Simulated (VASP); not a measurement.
# ZnO (Fm-3m) in VASP: notebook, part 2 of 2

VASP 6.6.1. Earlier steps stand in the parts before.

### 4 Single point, PBEsol (strained)

File INCAR:

```
SYSTEM = ZnO
ALGO = Normal ; EDIFF = 1E-6
ENCUT = 600 ; GGA = PS
GGA_COMPAT = .False. ; ISIF = 2
ISMEAR = 0 ; LASPH = .True.
LCHARG = .False. ; LREAL = .False.
LWAVE = .False. ; NBANDS = 16
NELM = 120 ; PREC = Accurate
SIGMA = 0.05
```

File KPOINTS:

```
k-points
0
Gamma
  14 14 14
  0 0 0
```

File POSCAR:

```
ZnO
1.0
    0.0000000000      2.1779028238      2.1779028238
    2.1779028238      0.0000000000      2.1779028238
    2.1779028238      2.1779028238      0.0000000000
Zn O
1 1
Direct
    0.0000000000      0.0000000000      0.0000000000
    0.5000000000      0.5000000000      0.5000000000
```

Potentials or basis: VASP PAW PBE potentials, release 64 (Zn, O).

The run is started by

```sh
cat potpaw_PBE.64/Zn/POTCAR potpaw_PBE.64/O/POTCAR > POTCAR
mpirun -np 1 vasp_std > vasp.out
```

OUTCAR:

```text
SYSTEM = ZnO
   EDIFF = 1E-6
   ENCUT = 600
   GGA = PS
   ISIF = 2
   ISMEAR = 0
   LASPH = .True.
   LREAL = .False.
   NELM = 120
   PREC = Accurate

 ion  position               nearest neighbor table
   1  0.000  0.000  0.000-   2 2.18   2 2.18   2 2.18   2 2.18   2 2.18   2 2.18
   2  0.500  0.500  0.500-   1 2.18   1 2.18   1 2.18   1 2.18   1 2.18   1 2.18

  LATTYP: Found a face centered cubic cell.
 ALAT       =     4.3558056476

  Lattice vectors:

 A1 = (   0.0000000000,   2.1779028238,   2.1779028238)
 A2 = (   2.1779028238,   0.0000000000,   2.1779028238)
 A3 = (   2.1779028238,   2.1779028238,   0.0000000000)

Analysis of symmetry for initial positions (statically):
=====================================================================
 Subroutine PRICEL returns:
 Original cell was already a primitive cell.

 Routine SETGRP: Setting up the symmetry group for a
 face centered cubic supercell.

 Subroutine GETGRP returns: Found 48 space group operations
 (whereof 48 operations were pure point group operations)
 out of a pool of 48 trial point group operations.

The static configuration has the point symmetry O_h .

Analysis of symmetry for dynamics (positions and initial velocities):
=====================================================================
 Subroutine PRICEL returns:
 Original cell was already a primitive cell.

 Routine SETGRP: Setting up the symmetry group for a
 face centered cubic supercell.

 Subroutine GETGRP returns: Found 48 space group operations
 (whereof 48 operations were pure point group operations)
 out of a pool of 48 trial point group operations.

The dynamic configuration has the point symmetry O_h .

 Subroutine INISYM returns: Found 48 space group operations
 (whereof 48 operations are pure point group operations),
 and found     1 'primitive' translations

----------------------------------------------------------------------------------------

                                     Primitive cell
[... 106 lines left out ...]
   ISMEAR =     0;   SIGMA  =   0.05  broadening in eV -4-tet -1-fermi 0-gaus
   EFERMI_NEDOS =   21; number of points for ismear=-14 and -15
   IALGO  =     38    algorithm
   IMIX   =      4    mixing-type and parameters
     AMIX     =   0.40;   BMIX     =  1.00
     AMIX_MAG =   1.60;   BMIX_MAG =  1.00
  volume/ion in A,a.u.               =      10.33        69.71
  Fermi-wavevector in a.u.,A,eV,Ry     =   1.563569  2.954718 33.262834  2.444749
  Thomas-Fermi vector in A             =   2.666321
   LORBIT       =      0    0 simple, 1 ext, 2 COOP (PROOUT), +10 PAW based schemes
   GGA     = PS    functional components
   LHFCALC =     F    Hartree Fock is set to
   AEXX    =    0.0000 exact exchange contribution
   IVDW    =     0    specifies the selected vdW correction
   LEPSILON=     F    determine dielectric tensor
   LRPA    =     F    only Hartree local field effects (RPA)
 non-spin polarized calculation
 Gauss-broadening in eV      SIGMA  =   0.05
  energy-cutoff  :      600.00
  volume of cell :       20.66
 maximum number of plane-waves:       701
 NGX is ok and might be reduce to    28
   NGX = 13   NGY = 13   NGZ = 13

 number of electron      18.0000006 magnetization

 Free energy of the ion-electron system (eV)
  ---------------------------------------------------
  ext. energy  EPLUGINS =         0.00000000
  ---------------------------------------------------
  free energy    TOTEN  =        -9.45391634 eV

  energy without entropy =       -9.45391634  energy(sigma->0) =       -9.45391634

 E-fermi :   2.3257     XC(G=0): -12.2457

 val. band max:        2.0557011269   @ k =   0.5000   0.0000   0.0000
 cond. band min:       2.6186799630   @ k =   0.0000   0.0000   0.0000
 fundamental gap:      0.5629788362
 Fermi energy:         2.3257072509

 k-point     1 :       0.0000    0.0000    0.0000
  band No.  band energies     occupation
      1     -16.0294      2.00000
      2      -2.7145      2.00000
      3      -2.7145      2.00000
      4      -2.7145      2.00000
      5      -2.5197      2.00000
      6      -2.5197      2.00000
[... 433 lines left out ...]
      3      -3.0326      2.00000
      4      -2.8847      2.00000
      5      -2.6068      2.00000
      6      -2.4161      2.00000
[... 8 lines left out ...]
     15      24.1974      0.00000
     16      25.2676      0.00000

 [... further k-points ...]
[... 5 lines left out ...]
  --------------------------------------------------------------------------------------
  -------------------------------------------------------------------------------------
  Total       -1.2325783     -1.2325783     -1.2325783     -0.0000000     -0.0000000     -0.0000000
  in kB      -95.5827727    -95.5827727    -95.5827727     -0.0000000     -0.0000000     -0.0000000
  external PRESSURE =     -95.5827727 kB  Pullay stress =       0.0000000 kB

 VOLUME and BASIS-vectors are now :
 -----------------------------------------------------------------------------
  energy-cutoff  :      600.00
  volume of cell :       20.66
      direct lattice vectors                 reciprocal lattice vectors
     0.000000000  2.177902824  2.177902824    -0.229578655  0.229578655  0.229578655
     2.177902824  0.000000000  2.177902824     0.229578655 -0.229578655  0.229578655
     2.177902824  2.177902824  0.000000000     0.229578655  0.229578655 -0.229578655

 POSITION                                       TOTAL-FORCE (eV/Angst)
 -----------------------------------------------------------------------------------
      0.00000      0.00000      0.00000         0.000000      0.000000     -0.000000
      2.17790      2.17790      2.17790         0.000000      0.000000      0.000000
 -----------------------------------------------------------------------------------
    total drift:                                0.000000      0.000000      0.000000

  FREE ENERGIE OF THE ION-ELECTRON SYSTEM (eV)
  ---------------------------------------------------
  free  energy   TOTEN  =        -9.4539163431 eV

  energy  without entropy=       -9.4539163431  energy(sigma->0) =       -9.45391634
```

OSZICAR:

```text
N       E                     dE             d eps       ncg     rms          rms(c)
DAV:   1     0.929826354322E+02    0.92983E+02   -0.10535E+04  3520   0.185E+03
DAV:   2    -0.580620139608E+01   -0.98789E+02   -0.88995E+02  3624   0.310E+02
DAV:   3    -0.107205189125E+02   -0.49143E+01   -0.48953E+01  3856   0.675E+01
DAV:   4    -0.107444445722E+02   -0.23926E-01   -0.23924E-01  4016   0.465E+00
DAV:   5    -0.107445195865E+02   -0.75014E-04   -0.75014E-04  4024   0.248E-01    0.826E+00
DAV:   6    -0.949813985508E+01    0.12464E+01   -0.24902E+00  5176   0.510E+01    0.583E+00
DAV:   7    -0.947421288633E+01    0.23927E-01   -0.41083E-01  3952   0.109E+01    0.320E+00
DAV:   8    -0.945657452609E+01    0.17638E-01   -0.76702E-02  3456   0.255E+00    0.460E-01
DAV:   9    -0.945387126029E+01    0.27033E-02   -0.53110E-03  5080   0.119E+00    0.998E-02
DAV:  10    -0.945390381900E+01   -0.32559E-04   -0.10612E-03  3488   0.281E-01    0.432E-02
DAV:  11    -0.945391636250E+01   -0.12544E-04   -0.18252E-05  3992   0.485E-02    0.444E-03
DAV:  12    -0.945391634309E+01    0.19411E-07   -0.45045E-07  2376   0.125E-02
   1 F= -.94539163E+01 E0= -.94539163E+01  d E =-.181852E-16
```

stdout:

```text
POSCAR found type information on POSCAR ZnO
 POSCAR found :  2 types and       2 ions
 scaLAPACK will be used
 -----------------------------------------------------------------------------
|                                                                             |
|                                                                             |
|     You enforced a specific xc type in the INCAR file but a different       |
|     I HOPE YOU KNOW WHAT YOU ARE DOING!                                     |
|                                                                             |
 -----------------------------------------------------------------------------

 LDA part: xc-table for (Slater+PW92), standard interpolation
 POSCAR, INCAR and KPOINTS ok, starting setup
 FFT: planning ... GRIDC
 FFT: planning ... GRID_SOFT
 FFT: planning ... GRID
 WAVECAR not read
 entering main loop
```

It took 48 s on 1 thread of Intel Xeon Platinum 8488C (Sapphire Rapids), shared host; peak memory 0.18 GiB.

Results:

```yaml
Free_energy: -9.4539 eV
Pressure: -9.6 GPa
Band_gap_on_the_k_mesh: 0.56 eV, indirect (least direct gap 1.76 eV)
```

Levels at points of the mesh, in eV from the valence-band top:
| k point | band 5 | band 6 | band 7 | band 8 | band 9 | band 10 | band 11 | band 12 | band 13 | band 14 |
| --- | --- | --- | --- | --- | --- | --- | --- | --- | --- | --- |
| (0.00, 0.00, 0.00) | -4.58 | -4.58 | -1.20 | -1.20 | -1.20 | 0.56 | 17.50 | 17.50 | 17.50 | 17.88 |
| (0.50, 0.00, 0.00) | -4.39 | -4.39 | -3.57 | 0.00 | 0.00 | 5.20 | 8.57 | 12.39 | 12.39 | 18.58 |
| (0.50, 0.50, 0.00) | -4.28 | -4.28 | -4.02 | -2.56 | -2.56 | 3.88 | 10.23 | 10.98 | 14.75 | 14.75 |

Caveat: the cell differs from its parent crystal (strained); the PAW data sets were made with another functional, which shifts forces and pressure a little. A k mesh can miss the band edges.

### 5 Single point, LDA (functional LDA, strained)

File INCAR:

```
SYSTEM = ZnO
ALGO = Normal
EDIFF = 1E-6
ENCUT = 600
GGA = CA
GGA_COMPAT = .FALSE.
ISIF = 2
ISMEAR = 0
LASPH = .TRUE.
LCHARG = .FALSE.
LREAL = .FALSE.
LWAVE = .FALSE.
NBANDS = 16
NELM = 120
PREC = Accurate
SIGMA = 0.05
```

File KPOINTS:

```
k-points
0
G
  14 14 14
  0 0 0
```

File POSCAR:

```
ZnO
1.0
    0.0000000000      2.1928285848      2.1928285848
    2.1928285848      0.0000000000      2.1928285848
    2.1928285848      2.1928285848      0.0000000000
Zn O
1 1
Direct
    0.0000000000      0.0000000000      0.0000000000
    0.5000000000      0.5000000000      0.5000000000
```

Potentials or basis: VASP PAW LDA potentials, release 64 (Zn, O).

The run is started by

```sh
cat potpaw_LDA.64/Zn/POTCAR potpaw_LDA.64/O/POTCAR > POTCAR
mpirun -np 1 vasp_std > vasp.out
```

OUTCAR:

```text
SYSTEM = ZnO
   EDIFF = 1E-6
   ENCUT = 600
   GGA = CA
   ISIF = 2
   ISMEAR = 0
   LASPH = .TRUE.
   LREAL = .FALSE.
   NELM = 120
   PREC = Accurate

 ion  position               nearest neighbor table
   1  0.000  0.000  0.000-   2 2.19   2 2.19   2 2.19   2 2.19   2 2.19   2 2.19
   2  0.500  0.500  0.500-   1 2.19   1 2.19   1 2.19   1 2.19   1 2.19   1 2.19

  LATTYP: Found a face centered cubic cell.
 ALAT       =     4.3856571696

  Lattice vectors:

 A1 = (   0.0000000000,   2.1928285848,   2.1928285848)
 A2 = (   2.1928285848,   0.0000000000,   2.1928285848)
 A3 = (   2.1928285848,   2.1928285848,   0.0000000000)

Analysis of symmetry for initial positions (statically):
=====================================================================
 Subroutine PRICEL returns:
 Original cell was already a primitive cell.

 Routine SETGRP: Setting up the symmetry group for a
 face centered cubic supercell.

 Subroutine GETGRP returns: Found 48 space group operations
 (whereof 48 operations were pure point group operations)
 out of a pool of 48 trial point group operations.

The static configuration has the point symmetry O_h .

[... 156 lines left out ...]
  ---------------------------------------------------
  free energy    TOTEN  =       -10.22633125 eV

  energy without entropy =      -10.22633125  energy(sigma->0) =      -10.22633125

 E-fermi :   1.9253     XC(G=0): -12.3836

 val. band max:        1.7158683371   @ k =   0.5000   0.0000   0.0000
 cond. band min:       2.2584320138   @ k =   0.0000   0.0000   0.0000
 fundamental gap:      0.5425636767
 Fermi energy:         1.9252664439

 k-point     1 :       0.0000    0.0000    0.0000
  band No.  band energies     occupation
      1     -15.9697      2.00000
      2      -3.1377      2.00000
      3      -3.1377      2.00000
      4      -3.1377      2.00000
      5      -2.9530      2.00000
      6      -2.9530      2.00000
[... 433 lines left out ...]
      3      -3.4175      2.00000
      4      -3.2794      2.00000
      5      -3.0300      2.00000
      6      -2.8541      2.00000
[... 8 lines left out ...]
     15      23.6284      0.00000
     16      24.6734      0.00000

 [... further k-points ...]
[... 5 lines left out ...]
  --------------------------------------------------------------------------------------
  -------------------------------------------------------------------------------------
  Total       -2.4140520     -2.4140520     -2.4140520      0.0000000      0.0000000     -0.0000000
  in kB     -183.4058385   -183.4058385   -183.4058385      0.0000000      0.0000000     -0.0000000
  external PRESSURE =    -183.4058385 kB  Pullay stress =       0.0000000 kB

 VOLUME and BASIS-vectors are now :
 -----------------------------------------------------------------------------
  energy-cutoff  :      600.00
  volume of cell :       21.09
      direct lattice vectors                 reciprocal lattice vectors
     0.000000000  2.192828585  2.192828585    -0.228015999  0.228015999  0.228015999
     2.192828585  0.000000000  2.192828585     0.228015999 -0.228015999  0.228015999
     2.192828585  2.192828585  0.000000000     0.228015999  0.228015999 -0.228015999

 POSITION                                       TOTAL-FORCE (eV/Angst)
 -----------------------------------------------------------------------------------
      0.00000      0.00000      0.00000        -0.000000     -0.000000     -0.000000
      2.19283      2.19283      2.19283         0.000000      0.000000      0.000000
 -----------------------------------------------------------------------------------
    total drift:                                0.000000      0.000000      0.000000

  FREE ENERGIE OF THE ION-ELECTRON SYSTEM (eV)
  ---------------------------------------------------
  free  energy   TOTEN  =       -10.2263312476 eV

  energy  without entropy=      -10.2263312476  energy(sigma->0) =      -10.22633125
```

OSZICAR:

```text
N       E                     dE             d eps       ncg     rms          rms(c)
DAV:   1     0.959814454507E+02    0.95981E+02   -0.10436E+04  3472   0.185E+03
DAV:   2    -0.632724202483E+01   -0.10231E+03   -0.92336E+02  3688   0.315E+02
DAV:   3    -0.116202842500E+02   -0.52930E+01   -0.52717E+01  3912   0.707E+01
DAV:   4    -0.116464827016E+02   -0.26198E-01   -0.26197E-01  4032   0.494E+00
DAV:   5    -0.116465637034E+02   -0.81002E-04   -0.81002E-04  3960   0.267E-01    0.839E+00
DAV:   6    -0.102942062681E+02    0.13524E+01   -0.27946E+00  5176   0.530E+01    0.576E+00
DAV:   7    -0.102537765522E+02    0.40430E-01   -0.46406E-01  3896   0.116E+01    0.310E+00
DAV:   8    -0.102294296498E+02    0.24347E-01   -0.10146E-01  3536   0.287E+00    0.488E-01
DAV:   9    -0.102263281355E+02    0.31015E-02   -0.62348E-03  5008   0.121E+00    0.110E-01
DAV:  10    -0.102263331538E+02   -0.50183E-05   -0.11244E-03  3536   0.274E-01    0.516E-02
DAV:  11    -0.102263313452E+02    0.18086E-05   -0.14034E-05  4040   0.369E-02    0.304E-03
DAV:  12    -0.102263312476E+02    0.97562E-07   -0.68084E-07  2272   0.140E-02
   1 F= -.10226331E+02 E0= -.10226331E+02  d E =-.213918E-11
```

It took 38 s on 1 thread of Intel Xeon Platinum 8488C (Sapphire Rapids), shared host; peak memory 0.17 GiB.

What came out:

| Quantity | Value |
| --- | --- |
| Free energy | -10.2263 eV |
| Pressure | -18.3 GPa |
| Band gap on the k mesh | 0.54 eV, indirect (least direct gap 1.65 eV) |

Caveat: the cell differs from its parent crystal (functional LDA, strained). A k mesh can miss the band edges.

### 6 The runs side by side

| level | potentials or basis | cell | k mesh | smearing | gap on the mesh (eV) | pressure (GPa) |
| --- | --- | --- | --- | --- | --- | --- |
| PBEsol | VASP PAW PBE potentials, release 64 (Zn, O) | a = 3.068 Å, angles 60.0°, 2 atoms | 8 × 8 × 8 | gaussian 0.1 eV | 0.61 | -7.9 |
| PBEsol | VASP PAW PBE potentials, release 64 (Zn, O) | a = 2.998 Å, angles 60.0°, 2 atoms | 14 × 14 × 14 | gaussian 0.05 eV | 0.93 | 4.6 |
| PBEsol | VASP PAW PBE potentials, release 64 (Zn, O) | a = 3.080 Å, angles 60.0°, 2 atoms | 14 × 14 × 14 | gaussian 0.05 eV | 0.56 | -9.6 |
| LDA | VASP PAW LDA potentials, release 64 (Zn, O) | a = 3.101 Å, angles 60.0°, 2 atoms | 14 × 14 × 14 | gaussian 0.05 eV | 0.54 | -18.3 |

Alike in all rows: task single point; no spin polarisation; cutoff (eV) 600.

Caveats: the PAW data sets were made with another functional, which shifts forces and pressure a little (some runs).

Total energies depend on the potentials used, so only differences within one code and one set of settings carry meaning.
